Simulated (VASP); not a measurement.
# MgSe (F-43m) in VASP: a series of runs, part 3 of 3

VASP 6.6.1. The steps go on from the part before.

### 6 Single point, PBE

Input file INCAR:

```
SYSTEM = MgSe
  PREC = Accurate
  ENCUT = 600
  EDIFF = 1E-6
  ISMEAR = 0
  SIGMA = 0.01
  LREAL = .False.
  LASPH = .True.
  NELM = 120
  ALGO = Normal
  ISIF = 2
  LWAVE = .False.
  LCHARG = .True.
  GGA = PE
  LELF = .True.
  LVHAR = .True.
  NBANDS = 11
  GGA_COMPAT = .False.
```

Input file KPOINTS:

```
Automatic mesh
0
Gamma
  6 6 6
  0 0 0
```

Input file POSCAR:

```
MgSe
1.0
    0.0000000000      2.9735406511      2.9735406511
    2.9735406511      0.0000000000      2.9735406511
    2.9735406511      2.9735406511      0.0000000000
Mg Se
1 1
Direct
    0.0000000000      0.0000000000      0.0000000000
    0.2500000000      0.2500000000      0.2500000000
```

Potentials or basis: VASP PAW PBE potentials, release 64 (Mg, Se).

The run is started by

```sh
$ cat potpaw_PBE.64/Mg/POTCAR potpaw_PBE.64/Se/POTCAR > POTCAR
$ mpirun -np 1 vasp_std > vasp.out
```

OUTCAR:

```text
SYSTEM = MgSe
   PREC = Accurate
   ENCUT = 600
   EDIFF = 1E-6
   ISMEAR = 0
   LREAL = .False.
   LASPH = .True.
   NELM = 120
   ISIF = 2
   GGA = PE

 ion  position               nearest neighbor table
   1  0.000  0.000  0.000-   2 2.58   2 2.58   2 2.58   2 2.58
   2  0.250  0.250  0.250-   1 2.58   1 2.58   1 2.58   1 2.58

  LATTYP: Found a face centered cubic cell.
 ALAT       =     5.9470813022

  Lattice vectors:

 A1 = (   0.0000000000,   2.9735406511,   2.9735406511)
 A2 = (   2.9735406511,   0.0000000000,   2.9735406511)
 A3 = (   2.9735406511,   2.9735406511,   0.0000000000)

Analysis of symmetry for initial positions (statically):
=====================================================================
 Subroutine PRICEL returns:
 Original cell was already a primitive cell.

 Routine SETGRP: Setting up the symmetry group for a
 face centered cubic supercell.

 Subroutine GETGRP returns: Found 24 space group operations
 (whereof 24 operations were pure point group operations)
 out of a pool of 48 trial point group operations.

The static configuration has the point symmetry T_d .

Analysis of symmetry for dynamics (positions and initial velocities):
=====================================================================
 Subroutine PRICEL returns:
 Original cell was already a primitive cell.

 Routine SETGRP: Setting up the symmetry group for a
 face centered cubic supercell.

 Subroutine GETGRP returns: Found 24 space group operations
 (whereof 24 operations were pure point group operations)
 out of a pool of 48 trial point group operations.

The dynamic configuration has the point symmetry T_d .

 Subroutine INISYM returns: Found 24 space group operations
 (whereof 24 operations are pure point group operations),
 and found     1 'primitive' translations

----------------------------------------------------------------------------------------

                                     Primitive cell

  volume of cell :      52.5838

  direct lattice vectors                    reciprocal lattice vectors
     0.000000000  2.973540651  2.973540651    -0.168149711  0.168149711  0.168149711
     2.973540651  0.000000000  2.973540651     0.168149711 -0.168149711  0.168149711
     2.973540651  2.973540651  0.000000000     0.168149711  0.168149711 -0.168149711

  length of vectors
     4.205221517  4.205221517  4.205221517     0.291243842  0.291243842  0.291243842

  position of ions in fractional coordinates (direct lattice)
     0.000000000  0.000000000  0.000000000
     0.250000000  0.250000000  0.250000000

  ion indices of the primitive-cell ions
   primitive index   ion index
                 1           1
                 2           2

----------------------------------------------------------------------------------------

 KPOINTS: Automatic mesh

Automatic generation of k-mesh.
 Grid dimensions read from file:
 generate k-points for:    6    6    6

 Generating k-lattice:

  Cartesian coordinates                     Fractional coordinates (reciprocal lattice)
    -0.028024952  0.028024952  0.028024952     0.166666667  0.000000000  0.000000000
     0.028024952 -0.028024952  0.028024952     0.000000000  0.166666667  0.000000000
     0.028024952  0.028024952 -0.028024952     0.000000000  0.000000000  0.166666667

  Length of vectors
     0.048540640  0.048540640  0.048540640

  Shift w.r.t. Gamma in fractional coordinates (k-lattice)
     0.000000000  0.000000000  0.000000000

 Subroutine IBZKPT returns following result:
 ===========================================

 Found     16 irreducible k-points:

 Following reciprocal coordinates:
            Coordinates               Weight
  0.000000  0.000000  0.000000      1.000000
  0.166667  0.000000  0.000000      8.000000
  0.333333  0.000000  0.000000      8.000000
  0.500000  0.000000  0.000000      4.000000
  0.166667  0.166667  0.000000      6.000000
  0.333333  0.166667  0.000000     24.000000
[... 8 lines left out ...]
 -0.333333  0.333333  0.166667     24.000000
 -0.333333  0.500000  0.166667     12.000000
   k-points           NKPTS =     16   k-points in BZ     NKDIM =     16   number of bands    NBANDS=     11
   number of dos      NEDOS =    301   number of ions     NIONS =      2
   total plane-waves  NPLWV =  46656
   dimension x,y,z NGX =    36 NGY =   36 NGZ =   36
   dimension x,y,z NGXF=    72 NGYF=   72 NGZF=   72
   ions per type =               1   1
   NGX,Y,Z   is equivalent  to a cutoff of  14.23, 14.23, 14.23 a.u.
   NGXF,Y,Z  is equivalent  to a cutoff of  28.46, 28.46, 28.46 a.u.
 SYSTEM =  MgSe
   PREC   = accura    normal or accurate (medium, high low for compatibility)
   ISTART =      0    job   : 0-new  1-cont  2-samecut
   ICHARG =      2    charge: 1-file 2-atom 10-const
   ISPIN  =      1    spin polarized calculation?
   LNONCOLLINEAR =      F non collinear calculations
   LSORBIT =      F    spin-orbit coupling
   LASPH  =      T    aspherical Exc in radial PAW
   ENCUT  =  600.0 eV  44.10 Ry    6.64 a.u.   8.40  8.40  8.40*2*pi/ulx,y,z
   NELM   =    120;   NELMIN=  2; NELMDL= -5     # of ELM steps
   EDIFF  = 0.1E-05   stopping-criterion for ELM
   LREAL  =      F    real-space projection
   EDIFFG = 0.1E-04   stopping-criterion for IOM
   NSW    =      0    number of steps for IOM
   IBRION =     -1    ionic relax: 0-MD 1-quasi-New 2-CG
   NFREE  =      0    steps in history (QN), initial steepest desc. (CG)
   ISIF   =      2    stress and relaxation
   ISYM   =      2    0-nonsym 1-usesym 2-fastsym
   POTIM  = 0.5000    time-step for ionic-motion
   TEBEG  =    0.0;   TEEND  =   0.0 temperature during run
   PSTRESS=    0.0 pullay stress
   NELECT =       8.0000    total number of electrons
   NUPDOWN=      -1.0000    fix difference up-down
   EMIN   =  10.00;   EMAX   =-10.00  energy-range for DOS
   EFERMI =   0.00;   METHOD = LEGACY
   ISMEAR =     0;   SIGMA  =   0.01  broadening in eV -4-tet -1-fermi 0-gaus
   EFERMI_NEDOS =   21; number of points for ismear=-14 and -15
   IALGO  =     38    algorithm
   IMIX   =      4    mixing-type and parameters
     AMIX     =   0.40;   BMIX     =  1.00
     AMIX_MAG =   1.60;   BMIX_MAG =  1.00
  volume/ion in A,a.u.               =      26.29       177.43
  Fermi-wavevector in a.u.,A,eV,Ry     =   0.873952  1.651530 10.392024  0.763792
  Thomas-Fermi vector in A             =   1.993415
   LORBIT       =      0    0 simple, 1 ext, 2 COOP (PROOUT), +10 PAW based schemes
   GGA     = PE    functional components
   LHFCALC =     F    Hartree Fock is set to
   AEXX    =    0.0000 exact exchange contribution
   IVDW    =     0    specifies the selected vdW correction
   LEPSILON=     F    determine dielectric tensor
   LRPA    =     F    only Hartree local field effects (RPA)
 non-spin polarized calculation
 Gauss-broadening in eV      SIGMA  =   0.01
  energy-cutoff  :      600.00
  volume of cell :       52.58
 maximum number of plane-waves:      1807
 NGX is ok and might be reduce to    36
   NGX = 17   NGY = 17   NGZ = 17

 number of electron       8.0000000 magnetization

 Free energy of the ion-electron system (eV)
  ---------------------------------------------------
  ext. energy  EPLUGINS =         0.00000000
  ---------------------------------------------------
  free energy    TOTEN  =        -7.51494467 eV

  energy without entropy =       -7.51494467  energy(sigma->0) =       -7.51494467

 E-fermi :   0.7138     XC(G=0):  -8.1816

 val. band max:        0.6694217766   @ k =   0.0000   0.0000   0.0000
 cond. band min:       3.3085026887   @ k =   0.0000   0.0000   0.0000
 fundamental gap:      2.6390809121
 Fermi energy:         0.7137943254

 k-point     1 :       0.0000    0.0000    0.0000
  band No.  band energies     occupation
      1     -10.9314      2.00000
      2       0.6694      2.00000
      3       0.6694      2.00000
      4       0.6694      2.00000
      5       3.3085      0.00000
      6       7.7825      0.00000
      7       7.7825      0.00000
      8       7.7825      0.00000
      9      10.9554      0.00000
     10      10.9554      0.00000
     11      12.3345      0.00000
[... 197 lines left out ...]
 k-point    16 :      -0.3333    0.5000    0.1667
  band No.  band energies     occupation
      1     -10.1887      2.00000
      2      -1.9815      2.00000
      3      -0.9580      2.00000
      4      -0.6587      2.00000
      5       5.2426      0.00000
      6       6.7930      0.00000
      7       9.1289      0.00000
      8       9.5301      0.00000
      9      12.1075      0.00000
     10      13.6102      0.00000
     11      14.1537      0.00000

------------------------ aborting loop because EDIFF is reached ----------------------------------------

  FORCE on cell =-STRESS in cart. coord.  units (eV):
  Direction    XX          YY          ZZ          XY          YZ          ZX
  --------------------------------------------------------------------------------------
  -------------------------------------------------------------------------------------
  Total        0.3615550      0.3615550      0.3615550     -0.0000000      0.0000000     -0.0000000
  in kB       11.0162378     11.0162378     11.0162378     -0.0000000      0.0000000     -0.0000000
  external PRESSURE =      11.0162378 kB  Pullay stress =       0.0000000 kB

 VOLUME and BASIS-vectors are now :
 -----------------------------------------------------------------------------
  energy-cutoff  :      600.00
  volume of cell :       52.58
      direct lattice vectors                 reciprocal lattice vectors
     0.000000000  2.973540651  2.973540651    -0.168149711  0.168149711  0.168149711
     2.973540651  0.000000000  2.973540651     0.168149711 -0.168149711  0.168149711
     2.973540651  2.973540651  0.000000000     0.168149711  0.168149711 -0.168149711

 POSITION                                       TOTAL-FORCE (eV/Angst)
 -----------------------------------------------------------------------------------
      0.00000      0.00000      0.00000         0.000000      0.000000      0.000000
      1.48677      1.48677      1.48677        -0.000000     -0.000000     -0.000000
 -----------------------------------------------------------------------------------
    total drift:                                0.000000      0.000000      0.000000

  FREE ENERGIE OF THE ION-ELECTRON SYSTEM (eV)
  ---------------------------------------------------
  free  energy   TOTEN  =        -7.5149446718 eV

  energy  without entropy=       -7.5149446718  energy(sigma->0) =       -7.51494467
```

OSZICAR:

```text
N       E                     dE             d eps       ncg     rms          rms(c)
DAV:   1     0.277132149378E+02    0.27713E+02   -0.35586E+03   352   0.648E+02
DAV:   2    -0.562038474572E+01   -0.33334E+02   -0.31807E+02   430   0.952E+01
DAV:   3    -0.784936829316E+01   -0.22290E+01   -0.22254E+01   420   0.274E+01
DAV:   4    -0.786756718786E+01   -0.18199E-01   -0.18197E-01   417   0.291E+00
DAV:   5    -0.786772275808E+01   -0.15557E-03   -0.15557E-03   409   0.274E-01    0.299E+00
DAV:   6    -0.754406117041E+01    0.32366E+00   -0.68056E-01   388   0.291E+00    0.182E+00
DAV:   7    -0.750958263332E+01    0.34479E-01   -0.25979E-01   397   0.194E+00    0.102E+00
DAV:   8    -0.751508535919E+01   -0.55027E-02   -0.14687E-02   397   0.631E-01    0.370E-01
DAV:   9    -0.751482089119E+01    0.26447E-03   -0.55331E-04   412   0.112E-01    0.196E-01
DAV:  10    -0.751493072793E+01   -0.10984E-03   -0.54448E-04   397   0.979E-02    0.251E-02
DAV:  11    -0.751494285785E+01   -0.12130E-04   -0.63267E-05   409   0.316E-02    0.274E-02
DAV:  12    -0.751494462752E+01   -0.17697E-05   -0.70159E-06   424   0.115E-02    0.275E-03
DAV:  13    -0.751494467179E+01   -0.44262E-07   -0.10462E-07   263   0.180E-03
   1 F= -.75149447E+01 E0= -.75149447E+01  d E =-.220369E-12
```

Run time: 13 s. Hardware: 1 thread of AMD EPYC 7R43 (Zen 3), shared host; peak memory 0.17 GiB.

What came out:

- Free energy: -7.5149 eV
- Pressure: 1.1 GPa
- Band gap on the k mesh: 2.64 eV, direct

Levels at points of the mesh, in eV from the valence-band top:
| k point | band 1 | band 2 | band 3 | band 4 | band 5 | band 6 | band 7 | band 8 | band 9 |
| --- | --- | --- | --- | --- | --- | --- | --- | --- | --- |
| (0.00, 0.00, 0.00) | -11.60 | 0.00 | 0.00 | 0.00 | 2.64 | 7.11 | 7.11 | 7.11 | 10.29 |
| (0.50, 0.00, 0.00) | -11.04 | -3.20 | -0.37 | -0.37 | 4.22 | 6.93 | 6.93 | 8.18 | 11.57 |
| (0.50, 0.50, 0.00) | -10.86 | -2.93 | -1.11 | -1.11 | 3.44 | 4.89 | 10.71 | 11.27 | 11.27 |

### 7 Summary

| level | potentials or basis | k mesh | cutoff (eV) | gap on the mesh (eV) | pressure (GPa) |
| --- | --- | --- | --- | --- | --- |
| r2SCAN | VASP PAW PBE potentials, release 64 (Mg, Se) | 4 × 4 × 4 | 660 | 3.31 | -0.1 |
| PBE | VASP PAW PBE potentials, release 64 (Mg, Se) | 4 × 4 × 4 | 600 | 2.63 | 1.2 |
| LDA | VASP PAW LDA potentials, release 64 (Mg, Se) | 4 × 4 × 4 | 600 | 2.39 | -1.8 |
| PBE | VASP PAW PBE potentials, release 64 (Mg, Se) | 6 × 6 × 6 | 600 | 2.64 | 1.1 |

Alike in all rows: task single point; no spin polarisation; cell as given; smearing gaussian 0.01 eV.

Caveats: some runs use coarse meshes; the PAW data sets were made with another functional, which shifts forces and pressure a little (some runs).

Total energies depend on the potentials used, so only differences within one code and one set of settings carry meaning.
